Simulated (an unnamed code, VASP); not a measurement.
One calculation of ScAl3N4, two programs

```
CELL_PARAMETERS angstrom
5.06980 -2.92207 -0.01117
-3.38735 -0.03317 -4.22154
3.43330 5.93671 0.00730
ATOMIC_POSITIONS crystal
Sc 0.32789 0.00248 0.99505
Sc 0.92211 0.49752 0.12995
Al 0.82779 0.99384 0.25631
Al 0.33567 0.00559 0.50311
Al 0.83642 0.00038 0.74173
Al 0.41358 0.49962 0.38327
Al 0.91433 0.49441 0.62189
Al 0.42221 0.50616 0.86869
N 0.56787 0.51262 0.13039
N 0.08705 0.49327 0.39108
N 0.59090 0.50370 0.62385
N 0.08429 0.49090 0.85732
N 0.68213 0.98738 0.99461
N 0.16571 0.00910 0.26768
N 0.65910 0.99630 0.50115
N 0.16295 0.00673 0.73392
```

Alike in both runs: functional PBEsol; k mesh 4 × 4 × 2; occupations gaussian, width 0.02 eV; no spin polarisation.

The unnamed code relaxed the structure, and its values are those at the end. VASP's run is a single point on that final structure, the one shown.

|  | VASP | unnamed code |
| --- | --- | --- |
| version | VASP 6.6.1 | unnamed code |
| potentials or method | VASP PAW PBE potentials, release 64 (Sc_sv, Al, N) | scalar-relativistic, plane waves, PAW |
| plane-wave cutoff (eV) | 600 | 420 |
| valence electrons in the cell | 80 | 80 |

VASP gave:

```
gap on the k mesh at the Fermi level (eV) : 2.24
least direct gap on the mesh (eV)         : 2.66
pressure (GPa)                            : 0.2
rms of the force components (eV/Å)        : 0.020
```

**Question.** Which values does the unnamed code return?

**Answer.** gap on the k mesh at the Fermi level (eV): 2.25; least direct gap on the mesh (eV): 2.67; pressure (GPa): 0.0; rms of the force components (eV/Å): 0.000.

VASP's potentials were made for PBE, not for PBEsol, and the unnamed code warns of the same on its side. With one functional, cell and mesh, what is left measures potentials, basis and numerics.

The k mesh is coarse, so the values compare programs but aren't converged.

Time and hardware:

- unnamed code: 7.3 s of wall time on 8 threads of an Intel Xeon 6975P-C (Granite Rapids), started by `dft run input.yaml --threads 8 --pin off --max-ram 24576MiB --backend cpu --events-out ev --progress --plain --runs-dir out`.

Each time is that of a single run on a host shared with other jobs, which can slow it. The unnamed code's time covers its whole relaxation, of 7 steps. The unnamed code was a development build.
